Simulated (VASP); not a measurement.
# Ti (P6_3/mmc) in VASP: single point with PBEsol

Aim: the single point of Ti with PBEsol.

All numbers are computed with VASP 6.6.1; they aren't measurements. Logs are shortened: lines on timing, memory, paths and dates and some standing lists are left out, and cuts for length are marked.

## (1) The cell of the first run

Symmetry: P6_3/mmc, No. 194, hexagonal system. The conventional cell has a = 2.976 Å, b = 2.976 Å, c = 4.712 Å, α = 90.00°, β = 90.00°, γ = 120.00°. Within 3.8 Å of Ti (site symmetry -6m2) lie 12 Ti at 2.92 to 2.98 Å.

## (2) Single point, PBEsol, collinear spin (18.07 Å³/atom)

INCAR

```
PREC     = Accurate       # precision mode
ENCUT    = 520            # plane-wave cutoff, eV
EDIFF    = 1E-7           # SCF threshold, eV
ISMEAR   = -1             # smearing method
SIGMA    = 0.05           # smearing width, eV
LREAL    = F              # projectors in reciprocal space
LASPH    = T              # aspherical terms in the spheres
NELM     = 150            # most SCF steps
ALGO     = Normal         # electronic algorithm
ISIF     = 2              # what is computed and relaxed
LWAVE    = F              # write WAVECAR
LCHARG   = T              # write CHGCAR
ISPIN    = 2              # spin polarisation
MAGMOM   = 1 1            # initial moments
LORBIT   = 11             # projections on sites
LMAXMIX  = 4              # l up to which the mixer works
GGA      = PS             # functional
LELF     = T              # ELF
LVHAR    = T            
NBANDS   = 23             # bands
```

KPOINTS

```
regular mesh
0
Gamma
  20 20 11
```

POSCAR

```
Ti
1.0
    2.9760498284      0.0000000000      0.0000000000
   -1.4880249142      2.5773347543      0.0000000000
    0.0000000000      0.0000000000      4.7120711057
Ti
2
Direct
    0.3333333333      0.6666666667      0.2500000000
    0.6666666667      0.3333333333      0.7500000000
```

Potentials or basis: VASP PAW PBE potentials, release 64 (Ti_sv).

Launch:

```sh
> cat potpaw_PBE.64/Ti_sv/POTCAR > POTCAR
> mpirun -np 1 vasp_std > vasp.out
```

OUTCAR:

```text
PREC = Accurate
   ENCUT = 520
   EDIFF = 1E-7
   ISMEAR = -1
   LREAL = F
   LASPH = T
   NELM = 150
   ISIF = 2
   ISPIN = 2
   LORBIT = 11
   GGA = PS

 ion  position               nearest neighbor table
   1  0.333  0.667  0.250-   2 2.92   2 2.92   2 2.92   2 2.92   2 2.92   2 2.92
   2  0.667  0.333  0.750-   1 2.92   1 2.92   1 2.92   1 2.92   1 2.92   1 2.92

  LATTYP: Found a hexagonal cell.
 ALAT       =     2.9760498284
 C/A-ratio  =     1.5833307160

  Lattice vectors:

 A1 = (   2.9760498284,   0.0000000000,   0.0000000000)
 A2 = (  -1.4880249142,   2.5773347543,   0.0000000000)
 A3 = (   0.0000000000,   0.0000000000,   4.7120711057)

Analysis of symmetry for initial positions (statically):
=====================================================================
 Subroutine PRICEL returns:
 Original cell was already a primitive cell.

 Routine SETGRP: Setting up the symmetry group for a
 hexagonal supercell.

 Subroutine GETGRP returns: Found 24 space group operations
 (whereof 12 operations were pure point group operations)
 out of a pool of 24 trial point group operations.

The static configuration has the point symmetry D_3d.
 The point group associated with its full space group is D_6h.

Analysis of symmetry for dynamics (positions and initial velocities):
=====================================================================
 Subroutine PRICEL returns:
 Original cell was already a primitive cell.

 Routine SETGRP: Setting up the symmetry group for a
 hexagonal supercell.

 Subroutine GETGRP returns: Found 24 space group operations
 (whereof 12 operations were pure point group operations)
 out of a pool of 24 trial point group operations.

The dynamic configuration has the point symmetry D_3d.
 The point group associated with its full space group is D_6h.

Analysis of structural, dynamic, and magnetic symmetry:
=====================================================================
 Subroutine PRICEL returns:
 Original cell was already a primitive cell.

 Routine SETGRP: Setting up the symmetry group for a
 hexagonal supercell.

 Subroutine GETGRP returns: Found 24 space group operations
 (whereof 12 operations were pure point group operations)
 out of a pool of 24 trial point group operations.

The overall configuration has the point symmetry D_3d.
 The point group associated with its full space group is D_6h.

 Subroutine INISYM returns: Found 24 space group operations
 (whereof 12 operations are pure point group operations),
 and found     1 'primitive' translations

----------------------------------------------------------------------------------------

                                     Primitive cell

  volume of cell :      36.1429

  direct lattice vectors                    reciprocal lattice vectors
     2.976049828  0.000000000  0.000000000     0.336015879  0.193998858  0.000000000
    -1.488024914  2.577334754  0.000000000     0.000000000  0.387997717  0.000000000
     0.000000000  0.000000000  4.712071106     0.000000000  0.000000000  0.212220906

  length of vectors
     2.976049828  2.976049828  4.712071106     0.387997717  0.387997717  0.212220906

  position of ions in fractional coordinates (direct lattice)
     0.333333333  0.666666667  0.250000000
     0.666666667  0.333333333  0.750000000

  ion indices of the primitive-cell ions
   primitive index   ion index
                 1           1
                 2           2

----------------------------------------------------------------------------------------

 KPOINTS: regular mesh

Automatic generation of k-mesh.
 Grid dimensions read from file:
 generate k-points for:   20   20   11

 Generating k-lattice:

  Cartesian coordinates                     Fractional coordinates (reciprocal lattice)
     0.016800794  0.009699943  0.000000000     0.050000000  0.000000000  0.000000000
     0.000000000  0.019399886  0.000000000     0.000000000  0.050000000  0.000000000
     0.000000000  0.000000000  0.019292810     0.000000000  0.000000000  0.090909091

  Length of vectors
     0.019399886  0.019399886  0.019292810

  Shift w.r.t. Gamma in fractional coordinates (k-lattice)
     0.000000000  0.000000000  0.000000000

 Subroutine IBZKPT returns following result:
 ===========================================

 Found    264 irreducible k-points:

 Following reciprocal coordinates:
            Coordinates               Weight
  0.000000  0.000000  0.000000      1.000000
  0.050000  0.000000  0.000000      6.000000
  0.100000  0.000000  0.000000      6.000000
  0.150000  0.000000  0.000000      6.000000
  0.200000  0.000000  0.000000      6.000000
  0.250000  0.000000  0.000000      6.000000
[... 16 lines left out ...]
  0.200000  0.100000  0.000000     12.000000
  0.250000  0.100000  0.000000     12.000000
 [... further k-points ...]
   k-points           NKPTS =    264   k-points in BZ     NKDIM =    264   number of bands    NBANDS=     23
   number of dos      NEDOS =    301   number of ions     NIONS =      2
   total plane-waves  NPLWV =  20736
   dimension x,y,z NGX =    24 NGY =   24 NGZ =   36
   dimension x,y,z NGXF=    48 NGYF=   48 NGZF=   72
   ions per type =               2
   NGX,Y,Z   is equivalent  to a cutoff of  13.41, 13.41, 12.70 a.u.
   NGXF,Y,Z  is equivalent  to a cutoff of  26.81, 26.81, 25.40 a.u.
 SYSTEM =  unknown system
   PREC   = accura    normal or accurate (medium, high low for compatibility)
   ISTART =      0    job   : 0-new  1-cont  2-samecut
   ICHARG =      2    charge: 1-file 2-atom 10-const
   ISPIN  =      2    spin polarized calculation?
   LNONCOLLINEAR =      F non collinear calculations
   LSORBIT =      F    spin-orbit coupling
   LASPH  =      T    aspherical Exc in radial PAW
   ENCUT  =  520.0 eV  38.22 Ry    6.18 a.u.   5.53  5.53  8.76*2*pi/ulx,y,z
   NELM   =    150;   NELMIN=  2; NELMDL= -5     # of ELM steps
   EDIFF  = 0.1E-06   stopping-criterion for ELM
   LREAL  =      F    real-space projection
   EDIFFG = 0.1E-05   stopping-criterion for IOM
   NSW    =      0    number of steps for IOM
   IBRION =     -1    ionic relax: 0-MD 1-quasi-New 2-CG
   NFREE  =      0    steps in history (QN), initial steepest desc. (CG)
   ISIF   =      2    stress and relaxation
   ISYM   =      2    0-nonsym 1-usesym 2-fastsym
   POTIM  = 0.5000    time-step for ionic-motion
   TEBEG  =    0.0;   TEEND  =   0.0 temperature during run
   PSTRESS=    0.0 pullay stress
   NELECT =      24.0000    total number of electrons
   NUPDOWN=      -1.0000    fix difference up-down
   EMIN   =  10.00;   EMAX   =-10.00  energy-range for DOS
   EFERMI =   0.00;   METHOD = LEGACY
   ISMEAR =    -1;   SIGMA  =   0.05  broadening in eV -4-tet -1-fermi 0-gaus
   EFERMI_NEDOS =   21; number of points for ismear=-14 and -15
   IALGO  =     38    algorithm
   IMIX   =      4    mixing-type and parameters
     AMIX     =   0.40;   BMIX     =  1.00
     AMIX_MAG =   1.60;   BMIX_MAG =  1.00
  volume/ion in A,a.u.               =      18.07       121.95
  Fermi-wavevector in a.u.,A,eV,Ry     =   1.428250  2.699002 27.754505  2.039899
  Thomas-Fermi vector in A             =   2.548332
   LORBIT       =     11    0 simple, 1 ext, 2 COOP (PROOUT), +10 PAW based schemes
   GGA     = PS    functional components
   LHFCALC =     F    Hartree Fock is set to
   AEXX    =    0.0000 exact exchange contribution
   IVDW    =     0    specifies the selected vdW correction
   LEPSILON=     F    determine dielectric tensor
   LRPA    =     F    only Hartree local field effects (RPA)
 spin polarized calculation
  energy-cutoff  :      520.00
  volume of cell :       36.14
 maximum number of plane-waves:      1014
 NGX is ok and might be reduce to    24

 number of electron      24.0000003 magnetization      -0.0000242

 number of electron      24.0000003 magnetization       0.0000015

 Free energy of the ion-electron system (eV)
  ---------------------------------------------------
  ext. energy  EPLUGINS =         0.00000000
  ---------------------------------------------------
  free energy    TOTEN  =       -16.61271151 eV

  energy without entropy =      -16.59446448  energy(sigma->0) =      -16.60358800

 E-fermi :   7.7997     XC(G=0): -11.4466

 val. band max:        7.7959220800   @ k =   0.3500   0.2500   0.2727
 cond. band min:       7.8215918385   @ k =   0.0000   0.0000   0.4545
 fundamental gap:      0.0256697585
 Fermi energy:         7.7996770408

 spin component 1

 k-point     1 :       0.0000    0.0000    0.0000
  band No.  band energies     occupation
      1     -48.8988      1.00000
      2     -48.7799      1.00000
      3     -25.5491      1.00000
      4     -24.9709      1.00000
      5     -24.9709      1.00000
      6     -24.9171      1.00000
[... 15 lines left out ...]
     22      22.1777      0.00000
     23      24.7381      0.00000

 k-point     2 :       0.0500    0.0000    0.0000
  band No.  band energies     occupation
      1     -48.8967      1.00000
      2     -48.7791      1.00000
      3     -25.5442      1.00000
      4     -24.9809      1.00000
      5     -24.9742      1.00000
      6     -24.9192      1.00000
[... 15 lines left out ...]
     22      22.1644      0.00000
     23      24.5032      0.00000
[... 544 lines left out ...]
     22      18.6620      0.00000
     23      20.0936      0.00000

 k-point    24 :       0.2500    0.1000    0.0000
  band No.  band energies     occupation
      1     -48.8334      1.00000
      2     -48.7600      1.00000
      3     -25.3870      1.00000
      4     -25.2395      1.00000
      5     -25.1709      1.00000
      6     -25.0569      1.00000
[... 15 lines left out ...]
     22      17.4371      0.00000
     23      19.4072      0.00000

 [... further k-points ...]

 spin component 2

 k-point     1 :       0.0000    0.0000    0.0000
  band No.  band energies     occupation
      1     -48.8988      1.00000
      2     -48.7799      1.00000
      3     -25.5491      1.00000
      4     -24.9708      1.00000
      5     -24.9708      1.00000
      6     -24.9171      1.00000
[... 15 lines left out ...]
     22      22.1777      0.00000
     23      24.7395      0.00000

 k-point     2 :       0.0500    0.0000    0.0000
  band No.  band energies     occupation
      1     -48.8967      1.00000
      2     -48.7791      1.00000
      3     -25.5442      1.00000
      4     -24.9809      1.00000
      5     -24.9742      1.00000
      6     -24.9192      1.00000
[... 15 lines left out ...]
     22      22.1644      0.00000
     23      24.5032      0.00000
[... 544 lines left out ...]
     22      18.6620      0.00000
     23      20.0936      0.00000

 k-point    24 :       0.2500    0.1000    0.0000
  band No.  band energies     occupation
      1     -48.8334      1.00000
      2     -48.7600      1.00000
      3     -25.3870      1.00000
      4     -25.2395      1.00000
      5     -25.1709      1.00000
      6     -25.0569      1.00000
[... 15 lines left out ...]
     22      17.4371      0.00000
     23      19.4072      0.00000

 [... further k-points ...]

------------------------ aborting loop because EDIFF is reached ----------------------------------------

  FORCE on cell =-STRESS in cart. coord.  units (eV):
  Direction    XX          YY          ZZ          XY          YZ          ZX
  --------------------------------------------------------------------------------------
  -------------------------------------------------------------------------------------
  Total       -1.8357636     -1.8357636     -1.8833767      0.0000000      0.0000000      0.0000000
  in kB      -81.3775233    -81.3775233    -83.4881624      0.0000000      0.0000000      0.0000000
  external PRESSURE =     -82.0810697 kB  Pullay stress =       0.0000000 kB

 VOLUME and BASIS-vectors are now :
 -----------------------------------------------------------------------------
  energy-cutoff  :      520.00
  volume of cell :       36.14
      direct lattice vectors                 reciprocal lattice vectors
     2.976049828  0.000000000  0.000000000     0.336015879  0.193998858  0.000000000
    -1.488024914  2.577334754  0.000000000     0.000000000  0.387997717  0.000000000
     0.000000000  0.000000000  4.712071106     0.000000000  0.000000000  0.212220906

 POSITION                                       TOTAL-FORCE (eV/Angst)
 -----------------------------------------------------------------------------------
     -0.00000      1.71822      1.17802         0.000000      0.000000      0.000000
      1.48802      0.85911      3.53405        -0.000000      0.000000      0.000000
 -----------------------------------------------------------------------------------
    total drift:                               -0.000000      0.000000     -0.000000

  FREE ENERGIE OF THE ION-ELECTRON SYSTEM (eV)
  ---------------------------------------------------
  free  energy   TOTEN  =       -16.6127115148 eV

  energy  without entropy=      -16.5944644782  energy(sigma->0) =      -16.60358800

 total charge

# of ion       s       p       d       tot
------------------------------------------
    1        2.243   6.113   1.853  10.209
    2        2.243   6.113   1.853  10.209
--------------------------------------------------
tot          4.486  12.227   3.706  20.419

 magnetization (x)

# of ion       s       p       d       tot
------------------------------------------
    1        0.000  -0.000   0.000   0.000
    2        0.000  -0.000   0.000   0.000
--------------------------------------------------
tot          0.000  -0.000   0.000   0.000
```

Wall time 9.3 min (1 thread of AMD EPYC (Zen 4), shared host); peak memory 0.37 GiB.

Results:

* Free energy: -16.6127 eV
* Pressure: -8.2 GPa
* Band gap on the k mesh: zero (filled and empty bands overlap)
* Net moment: 0.00 μB per cell
* Valence electrons inside the program's atomic spheres: Ti 10.21

Caveat: the cell stands under tension; the PAW data sets were made with another functional, which shifts forces and pressure a little.

The gap in the log of VASP goes by the Fermi energy; the results here count the filled bands.